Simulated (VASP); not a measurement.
# YSb2 (C222) in VASP: single point with HSE06

Aim: the single point of YSb2 with HSE06.

Everything below comes from runs of VASP 6.6.1. Logs are shortened: lines on timing, memory, paths and dates and some standing lists are left out, and cuts for length are marked.

**1. The cell of the first run**

The structure is orthorhombic, space group C222 (No. 21). Conventional cell: a = 3.603 Å, b = 6.370 Å, c = 7.516 Å, α = 90.00°, β = 90.00°, γ = 90.00°. Within 4.2 Å of Sb (site symmetry 2) lie 4 Y at 3.06 to 3.98 Å and 10 Sb at 3.17 to 4.12 Å. Within 4.0 Å of Y (site symmetry 222) lie 8 Sb at 3.06 to 3.98 Å and 6 Y at 3.60 to 3.66 Å.

**2. Single point, HSE06**

File POSCAR:

```
YSb2
1.0
    1.8012540000     -3.1850150000      0.0000000000
    1.8012540000      3.1850150000      0.0000000000
    0.0000000000      0.0000000000      7.5164550000
Sb Y
2 1
Direct
    0.0000000000      0.5000000000      0.3262350000
    0.5000000000      0.0000000000      0.6737650000
    0.0000000000      0.0000000000      0.0000000000
```

File INCAR.step1:

```
PREC = Accurate
ENCUT = 400
EDIFF = 1E-5
ISMEAR = 0
SIGMA = 0.05
LREAL = False
LASPH = True
NELM = 120
ALGO = Normal
ISIF = 2
LWAVE = True
NBANDS = 28
GGA = PE
GGA_COMPAT = False
```

File INCAR.step2:

```
PREC = Accurate
ENCUT = 400
EDIFF = 1E-6
ISMEAR = 0
SIGMA = 0.05
LREAL = False
LASPH = True
NELM = 120
ALGO = Normal
ISIF = 2
LWAVE = False
LCHARG = True
GGA = PE
LHFCALC = True
HFSCREEN = 0.2079
PRECFOCK = Normal
LELF = True
LVHAR = True
NBANDS = 28
ISTART = 1
GGA_COMPAT = False
```

File KPOINTS:

```
regular mesh
0
Gamma
  5 5 2
```

Potentials or basis: VASP PAW PBE potentials, release 64 (Sb_d_GW, Y_sv).

Launch:

```sh
cat potpaw_PBE.64/Sb_d_GW/POTCAR potpaw_PBE.64/Y_sv/POTCAR > POTCAR
cp INCAR.step1 INCAR
mpirun -np 1 vasp_std > vasp.out
cp INCAR.step2 INCAR
mpirun -np 1 vasp_std > vasp.out
```

OUTCAR:

```text
PREC = Accurate
   ENCUT = 400
   EDIFF = 1E-6
   ISMEAR = 0
   LREAL = False
   LASPH = True
   NELM = 120
   ISIF = 2
   GGA = PE
   LHFCALC = True
   HFSCREEN = 0.2079
   PRECFOCK = Normal
   ISTART = 1

 ion  position               nearest neighbor table
   1  0.000  0.500  0.326-   3 3.06   3 3.06   2 3.17   2 3.17
   2  0.500  0.000  0.674-   3 3.06   3 3.06   1 3.17   1 3.17
   3  0.000  0.000  0.000-   1 3.06   2 3.06   1 3.06   2 3.06

  LATTYP: Found a base centered orthorhombic cell.
 ALAT       =     3.6025080000
 B/A-ratio  =     1.7682209172
 C/A-ratio  =     2.0864506061

  Lattice vectors:

 A1 = (   1.8012540000,  -3.1850150000,   0.0000000000)
 A2 = (   1.8012540000,   3.1850150000,   0.0000000000)
 A3 = (   0.0000000000,   0.0000000000,   7.5164550000)

Analysis of symmetry for initial positions (statically):
=====================================================================
 Subroutine PRICEL returns:
 Original cell was already a primitive cell.

 Routine SETGRP: Setting up the symmetry group for a
 base centered orthorhombic supercell.

 Subroutine GETGRP returns: Found  4 space group operations
 (whereof  4 operations were pure point group operations)
 out of a pool of  8 trial point group operations.

The static configuration has the point symmetry D_2 .

Analysis of symmetry for dynamics (positions and initial velocities):
=====================================================================
 Subroutine PRICEL returns:
 Original cell was already a primitive cell.

 Routine SETGRP: Setting up the symmetry group for a
 base centered orthorhombic supercell.

 Subroutine GETGRP returns: Found  4 space group operations
 (whereof  4 operations were pure point group operations)
 out of a pool of  8 trial point group operations.

The dynamic configuration has the point symmetry D_2 .

 Subroutine INISYM returns: Found  4 space group operations
 (whereof  4 operations are pure point group operations),
 and found     1 'primitive' translations

----------------------------------------------------------------------------------------

                                     Primitive cell

  volume of cell :      86.2441

  direct lattice vectors                    reciprocal lattice vectors
[... 84 lines left out ...]
   EDIFFG = 0.1E-04   stopping-criterion for IOM
   NSW    =      0    number of steps for IOM
   IBRION =     -1    ionic relax: 0-MD 1-quasi-New 2-CG
   NFREE  =      0    steps in history (QN), initial steepest desc. (CG)
   ISIF   =      2    stress and relaxation
   ISYM   =      3    0-nonsym 1-usesym 2-fastsym
   POTIM  = 0.5000    time-step for ionic-motion
   TEBEG  =    0.0;   TEEND  =   0.0 temperature during run
   PSTRESS=    0.0 pullay stress
   NELECT =      41.0000    total number of electrons
   NUPDOWN=      -1.0000    fix difference up-down
   EMIN   =  10.00;   EMAX   =-10.00  energy-range for DOS
   EFERMI =   0.00;   METHOD = LEGACY
   ISMEAR =     0;   SIGMA  =   0.05  broadening in eV -4-tet -1-fermi 0-gaus
   EFERMI_NEDOS =   21; number of points for ismear=-14 and -15
   IALGO  =     38    algorithm
   IMIX   =      1    mixing-type and parameters
     AMIX     =   0.40;   BMIX     =  1.00
     AMIX_MAG =   1.60;   BMIX_MAG =  1.00
  volume/ion in A,a.u.               =      28.75       194.00
  Fermi-wavevector in a.u.,A,eV,Ry     =   1.277692  2.414488 22.211479  1.632498
  Thomas-Fermi vector in A             =   2.410277
   LORBIT       =      0    0 simple, 1 ext, 2 COOP (PROOUT), +10 PAW based schemes
   GGA     = PE    functional components
   LHFCALC =     T    Hartree Fock is set to
   PRECFOCK=normal    Normal, Fast or Accurate (Low or Medium for compatibility)
   ENCUT4O =  -1.0   cutoff for four orbital integrals eV
   NKREDX  =     1    reduce k-point grid by
   NKREDY  =     1    reduce k-point grid by
   NKREDZ  =     1    reduce k-point grid by
   AEXX    =    0.2500 exact exchange contribution
   HFSCREEN=    0.2079 screening length (either q_TF or 0.3 A-1)
   HFSCREENC=   0.2079 screening length for correlation (either q_TF or 0.3 A-1)
   ENCUTFOCK=  -1.0 apply spherical cutoff to Coloumb kernel
   IVDW    =     0    specifies the selected vdW correction
   LEPSILON=     F    determine dielectric tensor
   LRPA    =     F    only Hartree local field effects (RPA)
 non-spin polarized calculation
 Gauss-broadening in eV      SIGMA  =   0.05
  energy-cutoff  :      400.00
  volume of cell :       86.24
 maximum number of plane-waves:      1592
  NGX = 18; NGY = 18; NGZ = 40

 number of electron      41.0000000 magnetization

 Free energy of the ion-electron system (eV)
  ---------------------------------------------------
  ext. energy  EPLUGINS =         0.00000000
  ---------------------------------------------------
  free energy    TOTEN  =       -17.72001303 eV

  energy without entropy =      -17.71743838  energy(sigma->0) =      -17.71872571

 E-fermi :   4.8608     XC(G=0):  -8.4207

 val. band max:        4.7576767532   @ k =   0.4000   0.0000   0.0000
 cond. band min:       4.8968021744   @ k =   0.4000   0.2000   0.5000
 fundamental gap:      0.1391254213
 Fermi energy:         4.8607653036

 k-point     1 :       0.0000    0.0000    0.0000
  band No.  band energies     occupation
      1     -41.1380      2.00000
      2     -26.6776      2.00000
      3     -26.6636      2.00000
      4     -26.6579      2.00000
      5     -26.6417      2.00000
      6     -26.6299      2.00000
[... 547 lines left out ...]
     27       9.8548      0.00000
     28      10.7309      0.00000

------------------------ aborting loop because EDIFF is reached ----------------------------------------

  FORCE on cell =-STRESS in cart. coord.  units (eV):
  Direction    XX          YY          ZZ          XY          YZ          ZX
  --------------------------------------------------------------------------------------
  -------------------------------------------------------------------------------------
  Total       -0.4358299     -0.5374641     -2.2323367      0.0000000      0.0000000      0.0000000
  in kB       -8.0965140     -9.9845977    -41.4706437      0.0000000      0.0000000      0.0000000
  external PRESSURE =     -19.8505851 kB  Pullay stress =       0.0000000 kB

 VOLUME and BASIS-vectors are now :
 -----------------------------------------------------------------------------
  energy-cutoff  :      400.00
  volume of cell :       86.24
      direct lattice vectors                 reciprocal lattice vectors
     1.801254000 -3.185015000  0.000000000     0.277584394 -0.156985132  0.000000000
     1.801254000  3.185015000  0.000000000     0.277584394  0.156985132  0.000000000
     0.000000000  0.000000000  7.516455000     0.000000000  0.000000000  0.133041440

 POSITION                                       TOTAL-FORCE (eV/Angst)
 -----------------------------------------------------------------------------------
      0.90063      1.59251      2.45213        -0.000000      0.000000     -0.215771
      0.90063     -1.59251      5.06432        -0.000000     -0.000000      0.215771
      0.00000      0.00000      0.00000         0.000000      0.000000      0.000000
 -----------------------------------------------------------------------------------
    total drift:                                0.000002     -0.000009      0.000016

  FREE ENERGIE OF THE ION-ELECTRON SYSTEM (eV)
  ---------------------------------------------------
  free  energy   TOTEN  =       -17.7200130318 eV

  energy  without entropy=      -17.7174383827  energy(sigma->0) =      -17.71872571
```

OUTCAR.step1:

```text
PREC = Accurate
   ENCUT = 400
   EDIFF = 1E-5
   ISMEAR = 0
   LREAL = False
[... 776 lines left out ...]
      0.90063      1.59251      2.45213         0.000000      0.000000     -0.205429
      0.90063     -1.59251      5.06432         0.000000      0.000000      0.205429
      0.00000      0.00000      0.00000         0.000000      0.000000      0.000000
 -----------------------------------------------------------------------------------
    total drift:                                0.000000     -0.000000      0.000000

  FREE ENERGIE OF THE ION-ELECTRON SYSTEM (eV)
  ---------------------------------------------------
  free  energy   TOTEN  =       -15.3233107603 eV

  energy  without entropy=      -15.3169973395  energy(sigma->0) =      -15.32015405
```

OSZICAR.step1:

```text
N       E                     dE             d eps       ncg     rms          rms(c)
DAV:   1     0.310974576650E+03    0.31097E+03   -0.12731E+04  1528   0.109E+04
DAV:   2     0.261591552791E+02   -0.28482E+03   -0.27777E+03  2000   0.158E+03
DAV:   3    -0.136314077517E+02   -0.39791E+02   -0.39177E+02  2008   0.260E+02
DAV:   4    -0.155959494642E+02   -0.19645E+01   -0.19510E+01  1952   0.395E+01
DAV:   5    -0.156516157476E+02   -0.55666E-01   -0.55508E-01  1688   0.620E+00    0.264E+01
DAV:   6    -0.153765116411E+02    0.27510E+00   -0.52329E-01  1880   0.929E+00    0.162E+01
DAV:   7    -0.153304974179E+02    0.46014E-01   -0.46180E-01  1704   0.117E+01    0.145E+00
DAV:   8    -0.153243934720E+02    0.61039E-02   -0.10003E-01  1688   0.321E+00    0.546E-01
DAV:   9    -0.153234400098E+02    0.95346E-03   -0.11914E-02  1808   0.128E+00    0.222E-01
DAV:  10    -0.153233172365E+02    0.12277E-03   -0.65042E-04  1640   0.336E-01    0.102E-01
DAV:  11    -0.153233135417E+02    0.36948E-05   -0.16091E-04  1560   0.171E-01    0.299E-02
DAV:  12    -0.153233107603E+02    0.27814E-05   -0.19273E-05  1080   0.739E-02
   1 F= -.15323311E+02 E0= -.15320154E+02  d E =-.631342E-02
```

It took 64 min on 1 thread of Intel Xeon Platinum 8375C at 2.90GHz (Ice Lake), shared host; peak memory 0.32 GiB.

What came out:

```yaml
Free_energy: -17.7200 eV
Pressure: -2.0 GPa
Largest_force: 0.216 eV/Å
Band_gap_on_the_k_mesh: zero (an odd number of electrons rules out a gap without spin polarisation)
```

Forces in eV/Å, atoms in the order of the input:
```
Sb   0.000  0.000 -0.216
Sb   0.000  0.000  0.216
Y    0.000  0.000  0.000
```

Stress tensor (GPa, compression positive):
```
-0.81  0.00  0.00
 0.00 -1.00  0.00
 0.00  0.00 -4.15
```

Levels at points of the mesh, in eV from the Fermi level:
```tsv
k point	band 17	band 18	band 19	band 20	band 21	band 22	band 23	band 24
(0.00, 0.00, 0.00)	-5.84	-0.50	1.10	2.04	2.16	2.26	2.36	2.60
(0.00, 0.00, 0.50)	-3.99	-3.00	1.46	1.92	2.34	2.39	2.68	2.70
```

Caveat: the k points lie up to 0.42 Å⁻¹ apart, too coarse for converged energies and pressures of a metal; the PAW data sets were made with another functional, which shifts forces and pressure a little; spin-orbit coupling is left out, which moves the levels of the heavy elements; an odd number of electrons without spin polarisation forces a metal; a magnetic or distorted state may lie lower.

The gap in the log of VASP goes by the Fermi energy; the results here count the filled bands.